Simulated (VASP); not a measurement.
# Al30GaO48 (a cell with a defect) in VASP: settings compared

Aim: see how the results for Al30GaO48 (a cell with a defect) move with the level of theory and the settings. Levels: r2SCAN, PBE. Tasks: single point.

Program: VASP 6.6.1. These are calculated values, not measurements. Logs are shortened: lines on timing, memory, paths and dates and some standing lists are left out, and cuts for length are marked.

### Step 1. The cell of the first run

The cell holds a defect, 79 atoms: a = 10.361 Å, b = 10.361 Å, c = 10.361 Å, α = 55.29°, β = 55.29°, γ = 55.29°.

### Step 2. Single point, r2SCAN

Contents of POSCAR:

```
Al30GaO48
1.0
    4.8078835200      2.7758328500      8.7484141900
   -4.8078835200      2.7758328500      8.7484141900
    0.0000000000     -5.5516656900      8.7484141900
Ga Al O
1 30 48
Direct
    0.4176248000      0.4179737500      0.4180309800
    0.0726830600      0.0730458700      0.0730793000
    0.1768794800      0.1772263100      0.1772633900
    0.3238565900      0.3263101800      0.8243580300
    0.4237425700      0.4275076900      0.9330034800
    0.0723578400      0.0789254800      0.5748229700
    0.1838773600      0.1854950000      0.6560769000
    0.3259588600      0.8243241600      0.3242470500
    0.4271565700      0.9329561600      0.4241366600
    0.0785713500      0.5747854900      0.0727421700
    0.1851561000      0.6560155200      0.1842802300
    0.3200475400      0.8266521500      0.8268931700
    0.4241430100      0.9276074300      0.9267010600
    0.0715649600      0.5763106800      0.5776974300
    0.1770204100      0.6774733000      0.6748477600
    0.8239768100      0.3242083000      0.3263461600
    0.9326094900      0.4240955500      0.4275455800
    0.5744392000      0.0727015200      0.0789602300
    0.6556581700      0.1842509000      0.1855548900
    0.8264943300      0.3204044400      0.8266953200
    0.9263113900      0.4244939600      0.9276458800
    0.5773003100      0.0719118600      0.5763658500
    0.6744603800      0.1773782900      0.6775040800
    0.8262963200      0.8268546100      0.3204416400
    0.9272546100      0.9266577100      0.4245322100
    0.5759575200      0.5776514200      0.0719679000
    0.6771216100      0.6748068600      0.1774099200
    0.8246195900      0.8249669300      0.8250078500
    0.9264873800      0.9268383000      0.9268778600
    0.5744720900      0.5748217100      0.5748621200
    0.6759434000      0.6762958300      0.6763440600
    0.2226002500      0.0281959700      0.3751385900
    0.4871132500      0.1106400600      0.2724637000
    0.0278536900      0.3750983500      0.2229850400
    0.3747496700      0.2229489900      0.0282379500
    0.1102918500      0.2724303900      0.4875060400
    0.2720731200      0.4874593400      0.1106844200
    0.2220277600      0.0300886400      0.8739068000
    0.4742240700      0.1235618300      0.7845715300
    0.0278725300      0.3755102700      0.7237838200
    0.3823012200      0.2085089100      0.5453421900
    0.1253103500      0.2781517300      0.9728724100
    0.2726522400      0.4748901800      0.6312586700
    0.2081608500      0.5452719700      0.3827020000
    0.4745485100      0.6312116500      0.2730404700
    0.0297312200      0.8738622700      0.2224256100
    0.3751583000      0.7237366400      0.0282712400
    0.1232164300      0.7845308900      0.4746113200
    0.2777936700      0.9728443100      0.1256958100
    0.2195738800      0.5301056600      0.8725717900
    0.4719088300      0.6273347900      0.7774753100
    0.0278121600      0.8764477400      0.7214785700
    0.3763018900      0.7225486100      0.5282882700
    0.1222405700      0.7848584000      0.9680142000
    0.2794824100      0.9699975700      0.6260625500
    0.7233829700      0.0282306300      0.3755566900
    0.9724847100      0.1256641800      0.2781794500
    0.5449376100      0.3826538000      0.2085707000
    0.8735056500      0.2223830800      0.0301349600
    0.6308743500      0.2730075500      0.4749350800
    0.7841889300      0.4745739000      0.1236004400
    0.7210920700      0.0281592100      0.8764839800
    0.9676244400      0.1225932000      0.7849003500
    0.5278925400      0.3766540600      0.7225878400
    0.8721861200      0.2199286600      0.5301459800
    0.6256679300      0.2798352100      0.9700465200
    0.7770784900      0.4722627200      0.6273744700
    0.7221997300      0.5282449000      0.3766906400
    0.9696474100      0.6260188400      0.2798765500
    0.5297533400      0.8725341600      0.2199630200
    0.8760991400      0.7214387600      0.0281973800
    0.6269800400      0.7774344200      0.4723022900
    0.7845099300      0.9679740400      0.1226289500
    0.7237606300      0.5303797200      0.8734555100
    0.9688382900      0.6266820600      0.7800159200
    0.5300255900      0.8734053700      0.7241593200
    0.8730500600      0.7241148500      0.5304282600
    0.6263316700      0.7799809500      0.9692272600
    0.7796272600      0.9691881400      0.6267168300
```

Contents of INCAR.step1:

```
ALGO = Normal ; EDIFF = 1E-5
ENCUT = 580 ; GGA = PE
GGA_COMPAT = F ; ISMEAR = -1
LASPH = T ; LCHARG = F
LREAL = Auto ; LWAVE = T
NBANDS = 240 ; NELECT = 394.0
NELM = 120 ; PREC = Accurate
SIGMA = 0.01
```

Contents of INCAR.step2:

```
ALGO = Normal ; EDIFF = 1E-6
ENCUT = 580 ; GGA_COMPAT = F
ISIF = 2 ; ISMEAR = -1
ISTART = 1 ; LASPH = T
LCHARG = F ; LMIXTAU = T
LREAL = Auto ; LWAVE = F
METAGGA = R2SCAN ; NBANDS = 240
NELECT = 394.0 ; NELM = 120
PREC = Accurate ; SIGMA = 0.01
```

Contents of KPOINTS:

```
k-points
0
Gamma
  1 1 1
```

Potentials or basis: VASP PAW PBE potentials, release 64 (Ga_d, Al, O).

Command:

```bash
$ cat potpaw_PBE.64/Ga_d/POTCAR potpaw_PBE.64/Al/POTCAR potpaw_PBE.64/O/POTCAR > POTCAR
$ cp INCAR.step1 INCAR
$ mpirun -np 1 vasp_gam > vasp.out
$ cp INCAR.step2 INCAR
$ mpirun -np 1 vasp_gam > vasp.out
```

OUTCAR:

```text
EDIFF = 1E-6
   ENCUT = 580
   ISIF = 2
   ISMEAR = -1
   ISTART = 1
   LASPH = T
   LREAL = Auto
   METAGGA = R2SCAN
   NELECT = 394.0
   NELM = 120
   PREC = Accurate

 ion  position               nearest neighbor table
   1  0.418  0.418  0.418-  58 1.92  41 1.92  44 1.92  43 2.04  45 2.04  60 2.04  14 2.81  22 2.81
                            26 2.81
   2  0.073  0.073  0.073-  59 1.86  38 1.86  46 1.86  57 2.01  49 2.01  42 2.01   3 2.73  21 2.81
                            25 2.81  13 2.81
   3  0.177  0.177  0.177-  35 1.87  34 1.87  32 1.87  49 2.00  42 2.00  57 2.00   2 2.73   8 2.83
                            16 2.83   4 2.83  10 3.25  18 3.25   6 3.25
   4  0.324  0.326  0.824-  43 1.85  39 1.88  42 1.88  50 1.97  35 1.98  64 1.99   5 2.71  23 2.81
                            15 2.81   3 2.83  21 3.26  13 3.26
   5  0.424  0.428  0.933-  37 1.77  66 1.86  51 1.90  35 2.00  64 2.04  50 2.05   4 2.71  10 2.76
                            18 2.84  30 2.86  12 3.25  20 3.28
   6  0.072  0.079  0.575-  36 1.85  65 1.88  52 1.90  32 1.90  63 2.00  55 2.00   7 2.62  17 2.76
                            29 2.82   9 2.84   3 3.25  23 3.26  15 3.28
   7  0.184  0.185  0.656-  41 1.78  36 1.84  40 1.91  55 2.00  38 2.00  63 2.12   6 2.62  20 2.87
                            12 2.89  14 3.22  22 3.24
   8  0.326  0.824  0.324-  45 1.85  48 1.88  49 1.88  70 1.97  32 1.98  53 1.99   9 2.71  15 2.81
                            27 2.81   3 2.83  13 3.26  25 3.26
   9  0.427  0.933  0.424-  33 1.77  55 1.86  72 1.90  32 2.00  53 2.04  70 2.05   8 2.71  18 2.76
                             6 2.84  30 2.86  24 3.25  12 3.28
  10  0.079  0.575  0.073-  37 1.85  50 1.88  71 1.90  34 1.90  54 2.00  69 2.00  11 2.62   5 2.76
                            29 2.82  17 2.84   3 3.25  15 3.26  27 3.28
  11  0.185  0.656  0.184-  44 1.78  37 1.84  47 1.91  69 2.00  46 2.00  54 2.12  10 2.62  12 2.87
[... 87 lines left out ...]
  78  0.626  0.780  0.969-  28 1.86  13 1.89  26 1.97  27 2.02
  79  0.780  0.969  0.627-  28 1.86  25 1.89  22 1.97  23 2.02

  LATTYP: Found a trigonal (rhomboedric) cell.
 ALAT       =    10.3612616410
 COS(alpha) =     0.5693617618

  Lattice vectors:

 A1 = (   4.8078835200,   2.7758328500,   8.7484141900)
 A2 = (  -4.8078835200,   2.7758328500,   8.7484141900)
 A3 = (   0.0000000000,  -5.5516656900,   8.7484141900)

Analysis of symmetry for initial positions (statically):
=====================================================================
 Subroutine PRICEL returns:
 Original cell was already a primitive cell.

 Routine SETGRP: Setting up the symmetry group for a
 trigonal (rhombohedral) supercell.

 Subroutine GETGRP returns: Found  1 space group operations
 (whereof  1 operations were pure point group operations)
 out of a pool of 12 trial point group operations.

The static configuration has the point symmetry C_1 .

Analysis of symmetry for dynamics (positions and initial velocities):
=====================================================================
 Subroutine PRICEL returns:
 Original cell was already a primitive cell.

 Routine SETGRP: Setting up the symmetry group for a
 trigonal (rhombohedral) supercell.

 Subroutine GETGRP returns: Found  1 space group operations
 (whereof  1 operations were pure point group operations)
 out of a pool of 12 trial point group operations.

The dynamic configuration has the point symmetry C_1 .

 Subroutine INISYM returns: Found  1 space group operations
 (whereof  1 operations are pure point group operations),
 and found     1 'primitive' translations

----------------------------------------------------------------------------------------

                                     Primitive cell
[... 196 lines left out ...]
 ===========================================

 Found      1 irreducible k-points:

 Following reciprocal coordinates:
            Coordinates               Weight
  0.000000  0.000000  0.000000      1.000000
[... 27 lines left out ...]
   TEBEG  =    0.0;   TEEND  =   0.0 temperature during run
   PSTRESS=    0.0 pullay stress
   NELECT =     394.0000    total number of electrons
   NUPDOWN=      -1.0000    fix difference up-down
   EMIN   =  10.00;   EMAX   =-10.00  energy-range for DOS
   EFERMI =   0.00;   METHOD = LEGACY
   ISMEAR =    -1;   SIGMA  =   0.01  broadening in eV -4-tet -1-fermi 0-gaus
   EFERMI_NEDOS =   21; number of points for ismear=-14 and -15
   IALGO  =     38    algorithm
   IMIX   =      4    mixing-type and parameters
     AMIX     =   0.40;   BMIX     =  1.00
     AMIX_MAG =   1.60;   BMIX_MAG =  1.00
  volume/ion in A,a.u.               =       8.87        59.84
  Fermi-wavevector in a.u.,A,eV,Ry     =   1.351339  2.553660 24.845829  1.826117
  Thomas-Fermi vector in A             =   2.478769
   LORBIT       =      0    0 simple, 1 ext, 2 COOP (PROOUT), +10 PAW based schemes
   METAGGA = R2SCAN    functional components
   LHFCALC =     F    Hartree Fock is set to
   AEXX    =    0.0000 exact exchange contribution
   IVDW    =     0    specifies the selected vdW correction
   LEPSILON=     F    determine dielectric tensor
   LRPA    =     F    only Hartree local field effects (RPA)
 non-spin polarized calculation
  energy-cutoff  :      580.00
  volume of cell :      700.53
 maximum number of plane-waves:     11124
 NGX is ok and might be reduce to    84
   NGX = 41   NGY = 41   NGZ = 41

 number of electron     394.0000003 magnetization

 Free energy of the ion-electron system (eV)
  ---------------------------------------------------
  ext. energy  EPLUGINS =         0.00000000
  ---------------------------------------------------
  free energy    TOTEN  =      -733.87482723 eV

  energy without entropy =     -733.87482723  energy(sigma->0) =     -733.87482723

 E-fermi :   6.2931     XC(G=0): -12.0780

 val. band max:        5.9587854795   @ k =   0.0000   0.0000   0.0000
 cond. band min:      11.8111603025   @ k =   0.0000   0.0000   0.0000
 fundamental gap:      5.8523748230
 Fermi energy:         6.2930635196

 k-point     1 :       0.0000    0.0000    0.0000
  band No.  band energies     occupation
      1     -14.9404      2.00000
      2     -14.0402      2.00000
      3     -14.0038      2.00000
      4     -13.9658      2.00000
      5     -13.9348      2.00000
      6     -13.9347      2.00000
[... 201 lines left out ...]
    208      15.3346      0.00000
    209      15.3646      0.00000
 [bands above 209 left out]

------------------------ aborting loop because EDIFF is reached ----------------------------------------

  FORCE on cell =-STRESS in cart. coord.  units (eV):
  Direction    XX          YY          ZZ          XY          YZ          ZX
  --------------------------------------------------------------------------------------
  -------------------------------------------------------------------------------------
  Total        6.9563502      6.9527782     11.8902009     -0.0014306     -0.0016270     -0.0010818
  in kB       15.9097804     15.9016110     27.1939278     -0.0032720     -0.0037212     -0.0024741
  external PRESSURE =      19.6684397 kB  Pullay stress =       0.0000000 kB

 VOLUME and BASIS-vectors are now :
 -----------------------------------------------------------------------------
  energy-cutoff  :      580.00
  volume of cell :      700.53
      direct lattice vectors                 reciprocal lattice vectors
     4.807883520  2.775832850  8.748414190     0.103995864  0.060042040  0.038102144
    -4.807883520  2.775832850  8.748414190    -0.103995864  0.060042040  0.038102144
     0.000000000 -5.551665690  8.748414190     0.000000000 -0.120084080  0.038102144

 POSITION                                       TOTAL-FORCE (eV/Angst)
 -----------------------------------------------------------------------------------
     -0.00168     -0.00129     10.96727         0.001367      0.000672     -0.037540
     -0.00174     -0.00119      1.91423         0.000594     -0.000471      0.031300
     -0.00167     -0.00117      4.64864         0.000326      0.000546     -0.010672
     -0.01180     -2.77181     12.89975        -0.006873     -0.001833      0.050933
     -0.01810     -2.81679     15.60939         0.010063     -0.050000     -0.010573
     -0.03158     -2.77129      6.35228         0.000792      0.039383      0.064620
[... 71 lines left out ...]
     -0.73873     -1.47714     20.78221         0.027807     -0.038250     -0.002743
     -0.91139      1.37510     20.78214        -0.046043     -0.005595     -0.002150
 -----------------------------------------------------------------------------------
    total drift:                                0.007921      0.003738      0.015977

  FREE ENERGIE OF THE ION-ELECTRON SYSTEM (eV)
  ---------------------------------------------------
  free  energy   TOTEN  =      -733.8748272262 eV

  energy  without entropy=     -733.8748272262  energy(sigma->0) =     -733.87482723
```

Run time: 32 min. Hardware: 1 thread of Oxide Virtual Turin-like, shared host; peak memory 1.2 GiB.

What came out:

```
Free energy   : -733.8748 eV
Largest force : 0.283 eV/Å
```

Forces on the atoms (eV/Å):
```
Ga   0.001  0.001 -0.038
Al   0.001  0.000  0.031
Al   0.000  0.001 -0.011
Al  -0.007 -0.002  0.051
Al   0.010 -0.050 -0.011
Al   0.001  0.039  0.065
Al   0.021  0.077 -0.044
Al   0.002  0.006  0.050
Al  -0.049  0.018 -0.010
Al   0.034 -0.020  0.065
Al   0.054 -0.055 -0.046
Al  -0.022  0.007  0.036
Al  -0.001  0.004 -0.042
Al   0.026  0.026  0.000
Al   0.008  0.009 -0.039
Al   0.003 -0.006  0.050
Al   0.040  0.033 -0.009
Al  -0.035 -0.019  0.065
Al  -0.073 -0.020 -0.047
Al   0.006 -0.023  0.036
Al  -0.003 -0.003 -0.042
Al  -0.034  0.011  0.001
Al  -0.011  0.001 -0.039
Al   0.018  0.016  0.036
Al   0.003 -0.002 -0.042
Al   0.009 -0.033  0.001
Al   0.004 -0.010 -0.039
Al   0.000  0.001  0.037
Al   0.000  0.000 -0.013
Al   0.000  0.000  0.040
Al   0.000  0.000 -0.042
O    0.042  0.001 -0.021
O    0.262  0.064 -0.085
O   -0.020 -0.038 -0.021
O   -0.022  0.037 -0.021
O   -0.074 -0.259 -0.087
O   -0.188  0.194 -0.086
O    0.064 -0.040  0.015
O    0.020  0.043 -0.012
O   -0.044 -0.028  0.008
O    0.015 -0.044  0.116
O    0.005 -0.025 -0.003
O   -0.048 -0.032  0.003
O   -0.045  0.009  0.118
O   -0.005  0.057  0.003
O   -0.066 -0.036  0.016
O   -0.002  0.051  0.008
O    0.028 -0.039 -0.012
O   -0.023  0.008 -0.002
O    0.023  0.006  0.000
O    0.026  0.030  0.001
O   -0.021 -0.048 -0.008
O   -0.010  0.015 -0.011
O    0.012 -0.002 -0.037
O   -0.027 -0.003  0.003
O    0.046 -0.023  0.007
O    0.019  0.016 -0.002
O    0.029  0.035  0.116
O    0.003  0.076  0.015
O    0.051 -0.026  0.001
O   -0.048 -0.005 -0.011
O    0.051  0.006 -0.007
O   -0.004  0.011 -0.036
O   -0.008 -0.016 -0.010
O   -0.017  0.018  0.000
O    0.016 -0.021  0.003
O   -0.039  0.007  0.002
O    0.017  0.002 -0.010
O    0.010  0.025  0.003
O   -0.006 -0.024  0.000
O   -0.031  0.042 -0.007
O    0.013 -0.038  0.001
O   -0.008 -0.010 -0.036
O    0.025 -0.005  0.013
O    0.019  0.044 -0.003
O   -0.017 -0.020  0.014
O   -0.008  0.024  0.013
O    0.028 -0.038 -0.003
O   -0.046 -0.006 -0.002
```

Levels at points of the mesh, in eV from the Fermi level:
```csv
k point,band 195,band 196,band 197,band 198,band 199,band 200
"(0.00, 0.00, 0.00)",-0.65,-0.33,-0.33,5.52,7.25,8.12
```

Caveat: the k points lie up to 0.79 Å⁻¹ apart; the cell carries a net charge on a neutralising background, which shifts energy and pressure; the cell is charged against a uniform background, so pressure and absolute levels hang on convention; the PAW data sets were made with another functional, which shifts forces and pressure a little.

[end of part 1 of 2]
